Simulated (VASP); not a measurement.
Write the native input for VASP 6.6.1 that does the following.

```yaml
Task: single point
Functional: PBE
Potentials_or_basis: VASP PAW PBE potentials, release 64 (Ba_sv, Te)
Cutoff: 520 eV
k_mesh: 6 × 6 × 4
Occupations: gaussian, width 0.02 eV
Spin: no spin polarisation
Dipole_correction: no
Further_INCAR_settings: ALGO = Normal; EDIFF = 1e-06; NBANDS = 24
```

The structure of BaTe lies in POSCAR:

```
BaTe
1.0
    3.6922868733      3.6922868733      0.0000000000
   -3.6922868733      3.6922868733      0.0000000000
    0.0000000000      0.0000000000      6.9761635332
Ba Te
2 2
Direct
    0.0000000000      0.0000000000      0.0000000000
    0.5000000000      0.5000000000      0.5000000000
    0.5000000000      0.5000000000      0.0000000000
    0.0000000000      0.0000000000      0.5000000000
```

One way to write it, as run:

INCAR

```
  PREC = Accurate
  ENCUT = 520
  EDIFF = 1E-6
  ISMEAR = 0
  SIGMA = 0.02
  LREAL = F
  LASPH = T
  NELM = 60
  ALGO = Normal
  ISIF = 2
  LWAVE = F
  LCHARG = F
  GGA = PE
  NBANDS = 24
```

KPOINTS

```
Automatic mesh
0
Gamma
  6 6 4
```

Potentials or basis: VASP PAW PBE potentials, release 64 (Ba_sv, Te).

Command:

```sh
$ cat potpaw_PBE.64/Ba_sv/POTCAR potpaw_PBE.64/Te/POTCAR > POTCAR
$ mpirun -np 1 vasp_std > vasp.out
```

It gave:

```
Pressure               : -1.4 GPa
Band gap on the k mesh : 1.64 eV
```

Caveat: spin-orbit coupling is left out, which moves the levels of the heavy elements.

It took 3.4 min on 1 thread of Intel Xeon 8259CL (shared host), peak memory 0.35 GiB.
